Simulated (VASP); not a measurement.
Set up this calculation in VASP 6.6.1, as the native input.

| Property | Result |
| --- | --- |
| Task | single point |
| Functional | PBEsol |
| Potentials or basis | VASP PAW PBE potentials, release 64 (Be) |
| Cutoff | 520 eV |
| k mesh | 24 × 24 × 14 |
| Occupations | fermi-dirac, width 0.1 eV |
| Spin | no spin polarisation |
| Dipole correction | no |
| Further INCAR settings | ALGO = Normal; EDIFF = 1e-06; NBANDS = 9 |

The structure of Be lies in POSCAR:

```
Be
1.0
    2.2163488714      0.0000000000      0.0000000000
   -1.1081744357      1.9194144263      0.0000000000
    0.0000000000      0.0000000000      3.4990011152
Be
2
Direct
    0.3333333333      0.6666666667      0.2500000000
    0.6666666667      0.3333333333      0.7500000000
```

These files were run (other wordings do the same):

INCAR

```
ALGO = Normal
EDIFF = 1E-6
ENCUT = 520
GGA = PS
ISIF = 2
ISMEAR = -1
LASPH = True
LCHARG = False
LREAL = False
LWAVE = False
NBANDS = 9
NELM = 60
PREC = Accurate
SIGMA = 0.1
```

KPOINTS

```
k-points
0
Gamma
  24 24 14
```

Potentials or basis: VASP PAW PBE potentials, release 64 (Be).

Run with:

```console
$ cat potpaw_PBE.64/Be/POTCAR > POTCAR
$ mpirun -np 1 vasp_std > vasp.out
```

Results of the run:

- Pressure: 7.4 GPa
- Band gap on the k mesh: zero (bands 2 and 3 overlap by 2.11 eV)

Caveat: the cell stands under pressure; the PAW data sets were made with another functional, which shifts forces and pressure a little.

Run time: 16 s on 1 thread of Intel(R) Xeon(R) 6975P-C (Granite Rapids), with other jobs on the host, peak memory 0.16 GiB.
